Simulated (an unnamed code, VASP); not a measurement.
**Hf in VASP and in the unnamed code**

```
Hf
1.0
     0.00000    3.11458    3.11458
     3.11458    0.00000    3.11458
     3.11458    3.11458    0.00000
Hf
2
Direct
  0.12500 0.12500 0.12500
  0.87500 0.87500 0.87500
```

Alike in both runs: task relaxation of cell and atoms; functional BLYP; k mesh 9 × 9 × 9; occupations fermi-dirac, width 0.1 eV; no spin polarisation.

|  | VASP | unnamed code |
| --- | --- | --- |
| version | VASP 6.6.1 | unnamed code |
| potentials or method | VASP PAW PBE potentials, release 64 (Hf_pv), cutoff 600 eV | plane waves (420 eV) with PAW, scalar-relativistic |
| valence electrons in the cell | 20 | 52 |

|  | VASP | unnamed code | unnamed code less VASP |
| --- | --- | --- | --- |
| relaxed volume (Å³/atom) | 37.35 | 37.42 | +0.068 |
| relaxed cell length with the largest relative difference (Å) | 4.727 | 4.730 | +0.0029 |

VASP's potentials were made for PBE, not for BLYP. VASP's potentials hold 20 valence electrons a cell and the unnamed code's 52, so a difference there can come from the potentials and not from the codes.

Neither program's run includes spin-orbit coupling. Noted on VASP's run: the volume moved by over 15 %.
